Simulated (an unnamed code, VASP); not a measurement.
# Sc in VASP and in the unnamed code

INCAR

```
SYSTEM = Sc
PREC = Accurate
ENCUT = 500
EDIFF = 1E-7
ISMEAR = 0
SIGMA = 0.1
LREAL = .FALSE.
LASPH = .TRUE.
NELM = 120
ALGO = Normal
ISIF = 3
LWAVE = .FALSE.
LCHARG = .FALSE.
GGA = PE
IBRION = 2
NSW = 80
EDIFFG = -0.05
GGA_COMPAT = .FALSE.
NELMIN = 4
```

The input KPOINTS:

```
regular mesh
0
G
  8 8 8
  0 0 0
```

The input POSCAR:

```
Sc
1.0
    0.0000000000      2.1444558927      2.1444558927
    2.1444558927      0.0000000000      2.1444558927
    2.1444558927      2.1444558927      0.0000000000
Sc
1
Direct
    0.0000000000      0.0000000000      0.0000000000
```

Input for the unnamed code:

```yaml
crystal:
  lattice:
    - [0.0, 2.1444558927, 2.1444558927]
    - [2.1444558927, 0.0, 2.1444558927]
    - [2.1444558927, 2.1444558927, 0.0]
  atoms:
    - { symbol: Sc, position: [0.0, 0.0, 0.0] }
basis:
  ecutwfc: 420
kpoints:
  mp_grid: { grid: [8, 8, 8] }
hamiltonian:
  xc: pbe
scf:
  occupations: { method: gaussian, width: 0.1 }
output:
  forces: true
  stress: true
  eigenvalues: true
relax:
  adjacent_minimum: "off"
  f_tol: 0.05
  max_steps: 60
  cell: { stress_tol: 0.5 }
```

Alike in both runs: task relaxation of cell and atoms; functional PBE; k mesh 8 × 8 × 8; occupations gaussian, width 0.1 eV; no spin polarisation.

|  | VASP | unnamed code |
| --- | --- | --- |
| version | VASP 6.6.1 | unnamed code |
| potentials or method | VASP PAW PBE potentials, release 64 (Sc_sv), cutoff 500 eV | scalar-relativistic, plane waves, PAW |
| valence electrons in the cell | 11 | 11 |

The unnamed code gave:

* gap on the k mesh at the Fermi level, each at its own relaxed structure (eV): none
* relaxed volume (Å³/atom): 24.63
* relaxed cell length with the largest relative difference (Å): 3.266

Problem. Which values does VASP return?

Solution. gap on the k mesh at the Fermi level, each at its own relaxed structure (eV): none; relaxed volume (Å³/atom): 24.56; relaxed cell length with the largest relative difference (Å): 3.263.

A gap of «none» marks a metal or a gap that the smearing closes.

Noted on VASP's run: the volume moved by over 15 %.

Time and hardware:

- unnamed code: 2.5 s of wall time on 1 thread of an Arm Neoverse V2, started by `dft run input.yaml --threads 1 --pin off --max-ram 2560MiB --backend cpu --events-out ev --progress --plain --runs-dir out`.

Each run was timed once on a shared host, so it is rough. The unnamed code's time covers its whole relaxation, of 5 steps. The unnamed code was a development build. These times show the scale of the cost.
